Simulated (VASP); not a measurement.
# Ti3O (P6_3/mcm) in VASP: a series of runs

Ti3O is run at these levels: r2SCAN; tasks: single point.

All numbers are computed with VASP 6.6.1; they aren't measurements. Logs are shortened: lines on timing, memory, paths and dates and some standing lists are left out, and cuts for length are marked.

## 1. The cell of the first run

It takes space group P6_3/mcm (No. 193, hexagonal). Conventional cell: a = 5.129 Å, b = 5.129 Å, c = 4.854 Å, α = 90.00°, β = 90.00°, γ = 120.00°. Ti (site symmetry m2m) has 2 O at 2.08 Å within 2.7 Å. Within 2.7 Å of O (site symmetry -3m) lie 6 Ti at 2.08 Å and 2 O at 2.43 Å.

## 2. Single point, r2SCAN

File POSCAR:

```
Ti3O
1.0
    5.1285676761      0.0000000000      0.0000000000
   -2.5642838381      4.4414698926      0.0000000000
    0.0000000000      0.0000000000      4.8541069878
Ti O
6 2
Direct
    0.0000000000      0.6717102443      0.7500000000
    0.0000000000      0.3282897557      0.2500000000
    0.6717102443      0.0000000000      0.7500000000
    0.6717102443      0.6717102443      0.2500000000
    0.3282897557      0.3282897557      0.7500000000
    0.3282897557      0.0000000000      0.2500000000
    0.0000000000      0.0000000000      0.5000000000
    0.0000000000      0.0000000000      0.0000000000
```

File INCAR.step1:

```
SYSTEM = Ti3O
PREC = Accurate
ENCUT = 660
ISMEAR = 0
SIGMA = 0.1
LREAL = .False.
LASPH = .True.
NELM = 120
NBANDS = 52
GGA = PE
ALGO = Normal
EDIFF = 1E-5
LWAVE = .True.
LCHARG = .False.
GGA_COMPAT = .False.
KPAR = 4
```

File INCAR.step2:

```
SYSTEM = Ti3O
PREC = Accurate
ENCUT = 660
EDIFF = 1E-6
ISMEAR = 0
SIGMA = 0.1
LREAL = .False.
LASPH = .True.
NELM = 120
ALGO = Normal
ISIF = 2
LWAVE = .False.
LCHARG = .False.
METAGGA = R2SCAN
LMIXTAU = .True.
NBANDS = 52
ISTART = 1
GGA_COMPAT = .False.
KPAR = 4
```

File KPOINTS:

```
Automatic mesh
0
Gamma
  12 12 8
  0 0 0
```

Potentials or basis: VASP PAW PBE potentials, release 64 (Ti_sv, O).

The run is started by

```sh
$ cat potpaw_PBE.64/Ti_sv/POTCAR potpaw_PBE.64/O/POTCAR > POTCAR
$ cp INCAR.step1 INCAR
$ mpirun -np 4 vasp_std > vasp.out
$ cp INCAR.step2 INCAR
$ mpirun -np 4 vasp_std > vasp.out
```

OUTCAR:

```text
SYSTEM = Ti3O
   PREC = Accurate
   ENCUT = 660
   EDIFF = 1E-6
   ISMEAR = 0
   LREAL = .False.
   LASPH = .True.
   NELM = 120
   ISIF = 2
   METAGGA = R2SCAN
   ISTART = 1

 ion  position               nearest neighbor table
   1  0.000  0.672  0.750-   7 2.08   8 2.08   3 2.92   5 2.92
   2  0.000  0.328  0.250-   7 2.08   8 2.08   6 2.92   4 2.92
   3  0.672  0.000  0.750-   7 2.08   8 2.08   5 2.92   1 2.92
   4  0.672  0.672  0.250-   7 2.08   8 2.08   6 2.92   2 2.92
   5  0.328  0.328  0.750-   7 2.08   8 2.08   3 2.92   1 2.92
   6  0.328  0.000  0.250-   7 2.08   8 2.08   4 2.92   2 2.92
   7  0.000  0.000  0.500-   3 2.08   6 2.08   5 2.08   4 2.08   1 2.08   2 2.08
   8  0.000  0.000  0.000-   3 2.08   6 2.08   5 2.08   4 2.08   1 2.08   2 2.08

  LATTYP: Found a hexagonal cell.
 ALAT       =     5.1285676761
 C/A-ratio  =     0.9464839492

  Lattice vectors:

 A1 = (   5.1285676761,   0.0000000000,   0.0000000000)
 A2 = (  -2.5642838381,   4.4414698926,   0.0000000000)
 A3 = (   0.0000000000,   0.0000000000,   4.8541069878)

Analysis of symmetry for initial positions (statically):
=====================================================================
 Subroutine PRICEL returns:
 Original cell was already a primitive cell.

 Routine SETGRP: Setting up the symmetry group for a
 hexagonal supercell.

 Subroutine GETGRP returns: Found 24 space group operations
 (whereof 12 operations were pure point group operations)
 out of a pool of 24 trial point group operations.

The static configuration has the point symmetry D_3d.
 The point group associated with its full space group is D_6h.

Analysis of symmetry for dynamics (positions and initial velocities):
=====================================================================
 Subroutine PRICEL returns:
 Original cell was already a primitive cell.

 Routine SETGRP: Setting up the symmetry group for a
 hexagonal supercell.

 Subroutine GETGRP returns: Found 24 space group operations
 (whereof 12 operations were pure point group operations)
 out of a pool of 24 trial point group operations.

The dynamic configuration has the point symmetry D_3d.
 The point group associated with its full space group is D_6h.

 Subroutine INISYM returns: Found 24 space group operations
 (whereof 12 operations are pure point group operations),
 and found     1 'primitive' translations

----------------------------------------------------------------------------------------

                                     Primitive cell

  volume of cell :     110.5687

  direct lattice vectors                    reciprocal lattice vectors
     5.128567676  0.000000000  0.000000000     0.194986215  0.112575344  0.000000000
    -2.564283838  4.441469893  0.000000000     0.000000000  0.225150688  0.000000000
     0.000000000  0.000000000  4.854106988     0.000000000  0.000000000  0.206011116

  length of vectors
     5.128567676  5.128567676  4.854106988     0.225150688  0.225150688  0.206011116

  position of ions in fractional coordinates (direct lattice)
     0.000000000  0.671710244  0.750000000
     0.000000000  0.328289756  0.250000000
     0.671710244  0.000000000  0.750000000
     0.671710244  0.671710244  0.250000000
     0.328289756  0.328289756  0.750000000
     0.328289756  0.000000000  0.250000000
     0.000000000  0.000000000  0.500000000
     0.000000000  0.000000000  0.000000000

  ion indices of the primitive-cell ions
   primitive index   ion index
                 1           1
                 2           2
                 3           3
                 4           4
                 5           5
                 6           6
                 7           7
                 8           8

----------------------------------------------------------------------------------------

 KPOINTS: Automatic mesh

Automatic generation of k-mesh.
 Grid dimensions read from file:
 generate k-points for:   12   12    8

 Generating k-lattice:

  Cartesian coordinates                     Fractional coordinates (reciprocal lattice)
     0.016248851  0.009381279  0.000000000     0.083333333  0.000000000  0.000000000
     0.000000000  0.018762557  0.000000000     0.000000000  0.083333333  0.000000000
     0.000000000  0.000000000  0.025751390     0.000000000  0.000000000  0.125000000

  Length of vectors
     0.018762557  0.018762557  0.025751390

  Shift w.r.t. Gamma in fractional coordinates (k-lattice)
     0.000000000  0.000000000  0.000000000

 Subroutine IBZKPT returns following result:
 ===========================================

 Found     95 irreducible k-points:

 Following reciprocal coordinates:
            Coordinates               Weight
  0.000000  0.000000  0.000000      1.000000
  0.083333  0.000000  0.000000      6.000000
  0.166667 -0.000000  0.000000      6.000000
  0.250000 -0.000000  0.000000      6.000000
  0.333333  0.000000  0.000000      6.000000
  0.416667 -0.000000  0.000000      6.000000
[... 16 lines left out ...]
  0.250000 -0.000000  0.125000     12.000000
  0.333333  0.000000  0.125000     12.000000
 [... further k-points ...]
   k-points           NKPTS =     95   k-points in BZ     NKDIM =     95   number of bands    NBANDS=     52
   number of dos      NEDOS =    301   number of ions     NIONS =      8
   total plane-waves  NPLWV =  96768
   dimension x,y,z NGX =    48 NGY =   48 NGZ =   42
   dimension x,y,z NGXF=    96 NGYF=   96 NGZF=   84
   ions per type =               6   2
   NGX,Y,Z   is equivalent  to a cutoff of  15.56, 15.56, 14.38 a.u.
   NGXF,Y,Z  is equivalent  to a cutoff of  31.12, 31.12, 28.77 a.u.
 SYSTEM =  Ti3O
   PREC   = accura    normal or accurate (medium, high low for compatibility)
   ISTART =      1    job   : 0-new  1-cont  2-samecut
   ICHARG =      0    charge: 1-file 2-atom 10-const
   ISPIN  =      1    spin polarized calculation?
   LNONCOLLINEAR =      F non collinear calculations
   LSORBIT =      F    spin-orbit coupling
   LASPH  =      T    aspherical Exc in radial PAW
   ENCUT  =  660.0 eV  48.51 Ry    6.96 a.u.  10.74 10.74 10.17*2*pi/ulx,y,z
   NELM   =    120;   NELMIN=  2; NELMDL=  0     # of ELM steps
   EDIFF  = 0.1E-05   stopping-criterion for ELM
   LREAL  =      F    real-space projection
   EDIFFG = 0.1E-04   stopping-criterion for IOM
   NSW    =      0    number of steps for IOM
   IBRION =     -1    ionic relax: 0-MD 1-quasi-New 2-CG
   NFREE  =      0    steps in history (QN), initial steepest desc. (CG)
   ISIF   =      2    stress and relaxation
   ISYM   =      2    0-nonsym 1-usesym 2-fastsym
   POTIM  = 0.5000    time-step for ionic-motion
   TEBEG  =    0.0;   TEEND  =   0.0 temperature during run
   PSTRESS=    0.0 pullay stress
   NELECT =      84.0000    total number of electrons
   NUPDOWN=      -1.0000    fix difference up-down
   EMIN   =  10.00;   EMAX   =-10.00  energy-range for DOS
   EFERMI =   0.00;   METHOD = LEGACY
   ISMEAR =     0;   SIGMA  =   0.10  broadening in eV -4-tet -1-fermi 0-gaus
   EFERMI_NEDOS =   21; number of points for ismear=-14 and -15
   IALGO  =     38    algorithm
   IMIX   =      4    mixing-type and parameters
     AMIX     =   0.40;   BMIX     =  1.00
     AMIX_MAG =   1.60;   BMIX_MAG =  1.00
  volume/ion in A,a.u.               =      13.82        93.27
  Fermi-wavevector in a.u.,A,eV,Ry     =   1.493793  2.822860 30.360295  2.231419
  Thomas-Fermi vector in A             =   2.606149
   LORBIT       =      0    0 simple, 1 ext, 2 COOP (PROOUT), +10 PAW based schemes
   METAGGA = R2SCAN    functional components
   LHFCALC =     F    Hartree Fock is set to
   AEXX    =    0.0000 exact exchange contribution
   IVDW    =     0    specifies the selected vdW correction
   LEPSILON=     F    determine dielectric tensor
   LRPA    =     F    only Hartree local field effects (RPA)
 non-spin polarized calculation
 Gauss-broadening in eV      SIGMA  =   0.10
  energy-cutoff  :      660.00
  volume of cell :      110.57
 maximum number of plane-waves:      4304
 NGX is ok and might be reduce to    48

 number of electron      84.0000000 magnetization

 Free energy of the ion-electron system (eV)
  ---------------------------------------------------
  ext. energy  EPLUGINS =         0.00000000
  ---------------------------------------------------
  free energy    TOTEN  =      -101.08014075 eV

  energy without entropy =     -101.05714484  energy(sigma->0) =     -101.06864279

 E-fermi :   9.1933     XC(G=0): -12.7720

 val. band max:        9.1633464322   @ k =   0.1667  -0.0000   0.0000
 cond. band min:       9.2093741710   @ k =   0.3333   0.2500   0.1250
 fundamental gap:      0.0460277388
 Fermi energy:         9.1933018886

 k-point     1 :       0.0000    0.0000    0.0000
  band No.  band energies     occupation
      1     -50.4697      2.00000
      2     -50.3638      2.00000
      3     -50.3394      2.00000
      4     -50.3394      2.00000
      5     -50.3309      2.00000
      6     -50.3309      2.00000
[... 44 lines left out ...]
     51      10.7614      0.00000
     52      11.0895      0.00000

 k-point     2 :       0.0833    0.0000    0.0000
  band No.  band energies     occupation
      1     -50.4676      2.00000
      2     -50.3628      2.00000
      3     -50.3430      2.00000
      4     -50.3422      2.00000
      5     -50.3295      2.00000
      6     -50.3292      2.00000
[... 44 lines left out ...]
     51      10.7994      0.00000
     52      11.1583      0.00000

 k-point     3 :       0.1667   -0.0000    0.0000
  band No.  band energies     occupation
      1     -50.4613      2.00000
      2     -50.3598      2.00000
      3     -50.3511      2.00000
      4     -50.3474      2.00000
      5     -50.3278      2.00000
      6     -50.3270      2.00000
[... 44 lines left out ...]
     51      10.8983      0.00000
     52      11.2868      0.00000
[... 1046 lines left out ...]
 k-point    23 :       0.2500   -0.0000    0.1250
  band No.  band energies     occupation
      1     -50.4479      2.00000
      2     -50.3606      2.00000
      3     -50.3589      2.00000
      4     -50.3516      2.00000
      5     -50.3279      2.00000
      6     -50.3278      2.00000
[... 44 lines left out ...]
     51      11.0704      0.00000
     52      11.1093      0.00000

 k-point    24 :       0.3333    0.0000    0.1250
  band No.  band energies     occupation
      1     -50.4355      2.00000
      2     -50.3732      2.00000
      3     -50.3562      2.00000
      4     -50.3526      2.00000
      5     -50.3294      2.00000
      6     -50.3278      2.00000
[... 44 lines left out ...]
     51      10.9419      0.00000
     52      11.2025      0.00000

 [... further k-points ...]
[... 5 lines left out ...]
  --------------------------------------------------------------------------------------
  -------------------------------------------------------------------------------------
  Total        0.5939983      0.5939983      0.5915224     -0.0000000      0.0000000      0.0000000
  in kB        8.6072340      8.6072340      8.5713579     -0.0000000      0.0000000      0.0000000
  external PRESSURE =       8.5952753 kB  Pullay stress =       0.0000000 kB

 VOLUME and BASIS-vectors are now :
 -----------------------------------------------------------------------------
  energy-cutoff  :      660.00
  volume of cell :      110.57
      direct lattice vectors                 reciprocal lattice vectors
     5.128567676  0.000000000  0.000000000     0.194986215  0.112575344  0.000000000
    -2.564283838  4.441469893  0.000000000     0.000000000  0.225150688  0.000000000
     0.000000000  0.000000000  4.854106988     0.000000000  0.000000000  0.206011116

 POSITION                                       TOTAL-FORCE (eV/Angst)
 -----------------------------------------------------------------------------------
     -1.72246      2.98338      3.64058         0.057155     -0.098996      0.000000
     -0.84183      1.45809      1.21353        -0.057155      0.098996      0.000000
      3.44491      0.00000      3.64058        -0.114311      0.000000      0.000000
      1.72246      2.98338      1.21353        -0.057155     -0.098996     -0.000000
      0.84183      1.45809      3.64058         0.057155      0.098996     -0.000000
      1.68366      0.00000      1.21353         0.114311     -0.000000     -0.000000
      0.00000      0.00000      2.42705        -0.000000      0.000000      0.000000
      0.00000      0.00000      0.00000        -0.000000      0.000000      0.000000
 -----------------------------------------------------------------------------------
    total drift:                               -0.000000      0.000000     -0.000000

  FREE ENERGIE OF THE ION-ELECTRON SYSTEM (eV)
  ---------------------------------------------------
  free  energy   TOTEN  =      -101.0801407496 eV

  energy  without entropy=     -101.0571448359  energy(sigma->0) =     -101.06864279
```

Run time: 12 min. Hardware: 4 MPI ranks of Intel Xeon Platinum 8488C (Sapphire Rapids), shared host; peak memory 0.73 GiB.

Results:

```
Free energy            : -101.0801 eV
Pressure               : 0.9 GPa
Largest force          : 0.114 eV/Å
Band gap on the k mesh : zero (bands 42 and 43 overlap by 0.77 eV)
```

Forces in eV/Å, atoms in the order of the input:
```
Ti   0.057 -0.099  0.000
Ti  -0.057  0.099  0.000
Ti  -0.114  0.000  0.000
Ti  -0.057 -0.099  0.000
Ti   0.057  0.099  0.000
Ti   0.114  0.000  0.000
O    0.000  0.000  0.000
O    0.000  0.000  0.000
```

Caveat: the PAW data sets were made with another functional, which shifts forces and pressure a little.

(Part 1 of 2 ends here.)

The gap in the log of VASP goes by the Fermi energy; the results here count the filled bands.